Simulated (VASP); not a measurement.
Input of a VASP 6.6.1 run:

Contents of INCAR:

```
SYSTEM = Sb
  ALGO = Normal
  EDIFF = 1E-7
  EDIFFG = -0.005
  ENCUT = 600
  GGA = PS
  IBRION = 2
  ISIF = 3
  ISMEAR = -1
  LASPH = .True.
  LCHARG = .False.
  LREAL = .False.
  LWAVE = .False.
  NELM = 60
  NSW = 80
  PREC = Accurate
  PSTRESS = 50.0
  SIGMA = 0.05
```

The input KPOINTS:

```
k-points
0
Gamma
  8 8 8
  0 0 0
```

File POSCAR:

```
Sb
1.0
    2.1542000000      1.2437279499      3.7580000000
   -2.1542000000      1.2437279499      3.7580000000
    0.0000000000     -2.4874558998      3.7580000000
Sb
2
Direct
    0.7665100000      0.7665100000      0.7665100000
    0.2334900000      0.2334900000      0.2334900000
```

Potentials or basis: VASP PAW PBE potentials, release 64 (Sb).

Command:

```console
$ cat potpaw_PBE.64/Sb/POTCAR > POTCAR
$ mpirun -np 1 vasp_std > vasp.out
```

(1) What does it give for the relaxed volume?

(2) What does it give for the space group after relaxing (to 0.1 Å)?

(3) What does it give for the band gap on the k mesh?

## Answers

(1) 27.35 Å³/atom.

(2) R-3m (No. 166).

(3) zero (bands 5 and 6 overlap by 0.46 eV).

Caveat: the cell is relaxed towards a set pressure, so the run minimises the enthalpy, not the energy; the PAW data sets were made with another functional, which shifts forces and pressure a little; spin-orbit coupling is left out, which moves the levels of the heavy elements.

The PBEsol cell relaxation behind this (2 atoms in its input) needed 2.6 min (wall time) on one MPI rank of AMD EPYC 9R45 (Zen 5). The host was shared with other jobs, which can slow a run.
